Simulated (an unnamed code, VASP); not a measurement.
# Two plane-wave programs on In3Sb2As

The input INCAR:

```
ALGO = Normal
EDIFF = 1E-6
ENCUT = 520
GGA = PE
ISIF = 2
ISMEAR = -1
LASPH = T
LCHARG = F
LREAL = F
LWAVE = F
NBANDS = 36
NELM = 60
PREC = Accurate
SIGMA = 0.02
```

The input KPOINTS:

```
k-points
0
Gamma
  6 6 6
```

POSCAR

```
In3Sb2As
1.0
   -2.3407599991      2.3407599991      9.9111955059
    2.3407599991     -2.3407599991      9.9111955059
    2.3407599991      2.3407599991     -9.9111955059
As In Sb
1 3 2
Direct
    0.0000000000      0.0000000000      0.0000000000
    0.5760436367      0.0760436367      0.5000000000
    0.2500000000      0.7500000000      0.5000000000
    0.9239563633      0.4239563633      0.5000000000
    0.6630647924      0.6630647924      0.0000000000
    0.3369352076      0.3369352076      0.0000000000
```

Input for the unnamed code:

```yaml
crystal:
  lattice:
    - [-2.3407599991, 2.3407599991, 9.9111955059]
    - [2.3407599991, -2.3407599991, 9.9111955059]
    - [2.3407599991, 2.3407599991, -9.9111955059]
  atoms:
    - { symbol: As, position: [0.0, 0.0, 0.0] }
    - { symbol: In, position: [0.5760436367, 0.0760436367, 0.5] }
    - { symbol: Sb, position: [0.6630647924, 0.6630647924, 0.0] }
    - { symbol: In, position: [0.25, 0.75, 0.5] }
    - { symbol: Sb, position: [0.3369352076, 0.3369352076, 0.0] }
    - { symbol: In, position: [0.9239563633, 0.4239563633, 0.5] }
kpoints:
  mp_grid: { grid: [6, 6, 6] }
hamiltonian:
  xc: pbe
scf:
  occupations: { method: fermi_dirac, width: 0.02 }
  n_extra_bands: 5
output:
  forces: true
  stress: true
  eigenvalues: true
```

Alike in both runs: task single point; functional PBE; k mesh 6 × 6 × 6; occupations fermi-dirac, width 0.02 eV; no spin polarisation.

|  | VASP | unnamed code |
| --- | --- | --- |
| version | VASP 6.6.1 | unnamed code |
| potentials or method | VASP PAW PBE potentials, release 64 (As, In_d, Sb) | plane waves, PAW |
| plane-wave cutoff (eV) | 520 | 420 |
| valence electrons in the cell | 54 | 84 |

VASP gave:

| Quantity | Value |
| --- | --- |
| pressure (GPa) | -2.0 |
| rms of the force components (eV/Å) | 0.011 |

Question: What did the unnamed code give for the same quantities?

Answer: Pressure (GPa): -2.0; rms of the force components (eV/Å): 0.009.

The functional is the same, so the differences come from potentials, cutoffs and numerics. VASP's potentials hold 54 valence electrons a cell and the unnamed code's 84, so a difference there can come from the potentials and not from the codes.

Neither program's run includes spin-orbit coupling.

Cost of the runs:

|  | unnamed code | VASP |
| --- | --- | --- |
| wall time | 11 s | not given |
| run on | 2 threads | 1 core |
| processor | Arm Neoverse V2 | Intel Xeon 6975P-C (Granite Rapids) |
| launch command | `dft run input.yaml --threads 2 --pin off --max-ram 3686MiB --backend cpu --events-out ev --progress --plain --runs-dir out` | `mpirun -np 1 vasp_std > vasp.out` |

Each time is that of a single run on a host shared with other jobs, which can slow it. A time includes anything else that the run computed. The unnamed code was a development build. These times show the scale of the cost.
